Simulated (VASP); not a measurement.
# TaS2 in VASP: single point with PBE

Aim: the single point of TaS2 with PBE.

Everything below comes from runs of VASP 6.6.1. Logs are shortened: lines on timing, memory, paths and dates and some standing lists are left out, and cuts for length are marked.

## (1) The cell of the first run

The cell holds a slab with vacuum, 3 atoms: a = 3.338 Å, b = 3.338 Å, c = 18.101 Å, α = 90.00°, β = 90.00°, γ = 120.00°.

## (2) Single point, PBE

The input, INCAR:

```
ALGO = Normal ; EDIFF = 1E-6
ENCUT = 400 ; GGA = PE
GGA_COMPAT = F ; ISIF = 2
ISMEAR = -1 ; LASPH = T
LCHARG = F ; LREAL = F
LWAVE = F ; NBANDS = 18
NELM = 120 ; NELMDL = -8
PREC = Accurate ; SIGMA = 0.02
```

The input, KPOINTS:

```
k-points
0
Gamma
  17 17 1
```

The input, POSCAR:

```
TaS2
1.0
    3.3376260316      0.0000000000      0.0000000000
   -1.6688130158      2.8904689317      0.0000000000
    0.0000000000      0.0000000000     18.1014127913
Ta S
1 2
Direct
    0.3333333300      0.6666666700      0.5000452900
    0.0000000000      0.0000000000      0.5851152569
    0.0000000000      0.0000000000      0.4143323000
```

Potentials or basis: VASP PAW PBE potentials, release 64 (Ta_pv, S).

Launch:

```bash
$ cat potpaw_PBE.64/Ta_pv/POTCAR potpaw_PBE.64/S/POTCAR > POTCAR
$ mpirun -np 1 vasp_std > vasp.out
```

OUTCAR:

```text
EDIFF = 1E-6
   ENCUT = 400
   GGA = PE
   ISIF = 2
   ISMEAR = -1
   LASPH = T
   LREAL = F
   NELM = 120
   NELMDL = -8
   PREC = Accurate

 ion  position               nearest neighbor table
   1  0.333  0.667  0.500-   2 2.47   2 2.47   2 2.47   3 2.47   3 2.47   3 2.47
   2  0.000  0.000  0.585-   1 2.47   1 2.47   1 2.47
   3  0.000  0.000  0.414-   1 2.47   1 2.47   1 2.47

  LATTYP: Found a hexagonal cell.
 ALAT       =     3.3376260316
 C/A-ratio  =     5.4234394806

  Lattice vectors:

 A1 = (   3.3376260316,   0.0000000000,   0.0000000000)
 A2 = (  -1.6688130158,   2.8904689317,   0.0000000000)
 A3 = (   0.0000000000,   0.0000000000,  18.1014127913)

Analysis of symmetry for initial positions (statically):
=====================================================================
 Subroutine PRICEL returns:
 Original cell was already a primitive cell.

 Routine SETGRP: Setting up the symmetry group for a
 hexagonal supercell.

 Subroutine GETGRP returns: Found  6 space group operations
 (whereof  6 operations were pure point group operations)
 out of a pool of 24 trial point group operations.

The static configuration has the point symmetry C_3v.

Analysis of symmetry for dynamics (positions and initial velocities):
=====================================================================
 Subroutine PRICEL returns:
 Original cell was already a primitive cell.

 Routine SETGRP: Setting up the symmetry group for a
 hexagonal supercell.

 Subroutine GETGRP returns: Found  6 space group operations
 (whereof  6 operations were pure point group operations)
 out of a pool of 24 trial point group operations.

The dynamic configuration has the point symmetry C_3v.

 Subroutine INISYM returns: Found  6 space group operations
 (whereof  6 operations are pure point group operations),
 and found     1 'primitive' translations

----------------------------------------------------------------------------------------

                                     Primitive cell

  volume of cell :     174.6298

  direct lattice vectors                    reciprocal lattice vectors
     3.337626032  0.000000000  0.000000000     0.299614154  0.172982312  0.000000000
    -1.668813016  2.890468932  0.000000000     0.000000000  0.345964625  0.000000000
     0.000000000  0.000000000 18.101412791     0.000000000  0.000000000  0.055244307
[... 83 lines left out ...]
   LASPH  =      T    aspherical Exc in radial PAW
   ENCUT  =  400.0 eV  29.40 Ry    5.42 a.u.   5.44  5.44 29.52*2*pi/ulx,y,z
   NELM   =    120;   NELMIN=  2; NELMDL= -8     # of ELM steps
   EDIFF  = 0.1E-05   stopping-criterion for ELM
   LREAL  =      F    real-space projection
   EDIFFG = 0.1E-04   stopping-criterion for IOM
   NSW    =      0    number of steps for IOM
   IBRION =     -1    ionic relax: 0-MD 1-quasi-New 2-CG
   NFREE  =      0    steps in history (QN), initial steepest desc. (CG)
   ISIF   =      2    stress and relaxation
   ISYM   =      2    0-nonsym 1-usesym 2-fastsym
   POTIM  = 0.5000    time-step for ionic-motion
   TEBEG  =    0.0;   TEEND  =   0.0 temperature during run
   PSTRESS=    0.0 pullay stress
   NELECT =      23.0000    total number of electrons
   NUPDOWN=      -1.0000    fix difference up-down
   EMIN   =  10.00;   EMAX   =-10.00  energy-range for DOS
   EFERMI =   0.00;   METHOD = LEGACY
   ISMEAR =    -1;   SIGMA  =   0.02  broadening in eV -4-tet -1-fermi 0-gaus
   EFERMI_NEDOS =   21; number of points for ismear=-14 and -15
   IALGO  =     38    algorithm
   IMIX   =      4    mixing-type and parameters
     AMIX     =   0.40;   BMIX     =  1.00
     AMIX_MAG =   1.60;   BMIX_MAG =  1.00
  volume/ion in A,a.u.               =      58.21       392.82
  Fermi-wavevector in a.u.,A,eV,Ry     =   0.832935  1.574020  9.439468  0.693781
  Thomas-Fermi vector in A             =   1.946075
   LORBIT       =      0    0 simple, 1 ext, 2 COOP (PROOUT), +10 PAW based schemes
   GGA     = PE    functional components
   LHFCALC =     F    Hartree Fock is set to
   AEXX    =    0.0000 exact exchange contribution
   IVDW    =     0    specifies the selected vdW correction
   LEPSILON=     F    determine dielectric tensor
   LRPA    =     F    only Hartree local field effects (RPA)
 non-spin polarized calculation
  energy-cutoff  :      400.00
  volume of cell :      174.63
 maximum number of plane-waves:      3239
 NGX is ok and might be reduce to    24
   NGX = 11   NGY = 11   NGZ = 59

 number of electron      22.9999991 magnetization

 Free energy of the ion-electron system (eV)
  ---------------------------------------------------
  ext. energy  EPLUGINS =         0.00000000
  ---------------------------------------------------
  free energy    TOTEN  =       -23.21064568 eV

  energy without entropy =      -23.20684080  energy(sigma->0) =      -23.20874324

 E-fermi :  -2.4047     XC(G=0):  -4.0279

 val. band max:       -2.4251902197   @ k =   0.2941   0.1765   0.0000
 cond. band min:      -2.4004393350   @ k =   0.2353   0.2353   0.0000
 fundamental gap:      0.0247508846
 Fermi energy:        -2.4047245363

 k-point     1 :       0.0000    0.0000    0.0000
  band No.  band energies     occupation
      1     -36.9314      2.00000
      2     -36.8201      2.00000
      3     -36.8201      2.00000
      4     -16.4518      2.00000
      5     -14.8353      2.00000
      6      -7.9728      2.00000
[... 481 lines left out ...]
      5     -14.5275      2.00000
      6      -7.1134      2.00000
[... 10 lines left out ...]
     17       4.5902      0.00000
     18       4.8396      0.00000

 [... further k-points ...]

------------------------ aborting loop because EDIFF is reached ----------------------------------------

  FORCE on cell =-STRESS in cart. coord.  units (eV):
  Direction    XX          YY          ZZ          XY          YZ          ZX
  --------------------------------------------------------------------------------------
  -------------------------------------------------------------------------------------
  Total        0.4179860      0.4179860      0.9911090     -0.0000000      0.0000000      0.0000000
  in kB        3.8348981      3.8348981      9.0931332     -0.0000000      0.0000000      0.0000000
  external PRESSURE =       5.5876431 kB  Pullay stress =       0.0000000 kB

 VOLUME and BASIS-vectors are now :
 -----------------------------------------------------------------------------
  energy-cutoff  :      400.00
  volume of cell :      174.63
      direct lattice vectors                 reciprocal lattice vectors
     3.337626032  0.000000000  0.000000000     0.299614154  0.172982312  0.000000000
    -1.668813016  2.890468932  0.000000000     0.000000000  0.345964625  0.000000000
     0.000000000  0.000000000 18.101412791     0.000000000  0.000000000  0.055244307

 POSITION                                       TOTAL-FORCE (eV/Angst)
 -----------------------------------------------------------------------------------
     -0.00000      1.92698      9.05153        -0.000000      0.000000     -0.132116
      0.00000      0.00000     10.59141         0.000000     -0.000000      0.394983
      0.00000      0.00000      7.50000         0.000000     -0.000000     -0.262867
 -----------------------------------------------------------------------------------
    total drift:                                0.000005     -0.000003     -0.000322

  FREE ENERGIE OF THE ION-ELECTRON SYSTEM (eV)
  ---------------------------------------------------
  free  energy   TOTEN  =       -23.2106456818 eV

  energy  without entropy=      -23.2068407953  energy(sigma->0) =      -23.20874324
```

OSZICAR:

```text
N       E                     dE             d eps       ncg     rms          rms(c)
DAV:   1     0.112643728536E+03    0.11264E+03   -0.97708E+03  1452   0.802E+02
DAV:   2    -0.142936498474E+02   -0.12694E+03   -0.12520E+03  1526   0.193E+02
DAV:   3    -0.246357661233E+02   -0.10342E+02   -0.10255E+02  1636   0.543E+01
[... 16 lines left out ...]
DAV:  20    -0.232106001712E+02   -0.37032E-04   -0.24241E-06  1352   0.533E-03    0.248E-03
DAV:  21    -0.232106126691E+02   -0.12498E-04   -0.18608E-07  1198   0.201E-03    0.213E-03
DAV:  22    -0.232106401600E+02   -0.27491E-04   -0.17477E-06  1260   0.348E-03    0.111E-03
DAV:  23    -0.232106434535E+02   -0.32935E-05   -0.12377E-07  1294   0.118E-03    0.214E-04
DAV:  24    -0.232106453939E+02   -0.19403E-05   -0.88704E-08  1150   0.793E-04    0.103E-04
DAV:  25    -0.232106456818E+02   -0.28798E-06   -0.81217E-09   830   0.285E-04
   1 F= -.23210646E+02 E0= -.23208743E+02  d E =-.380489E-02
```

It took 1.7 min on 1 thread of Intel Xeon 8481C, shared host; peak memory 0.27 GiB.

What came out:

| Property | Result |
| --- | --- |
| Free energy | -23.2106 eV |
| Largest force | 0.395 eV/Å |
| Band gap on the k mesh | zero (an odd number of electrons rules out a gap without spin polarisation) |

Forces in eV/Å, atoms in the order of the input:
```
Ta   0.000  0.000 -0.132
S    0.000  0.000  0.395
S    0.000  0.000 -0.263
```

Caveat: there is no dipole correction, which matters where the two faces differ; spin-orbit coupling is left out, which moves the levels of the heavy elements; an odd number of electrons without spin polarisation forces a metal; a magnetic or distorted state may lie lower.

The gap in the log of VASP goes by the Fermi energy; the results here count the filled bands.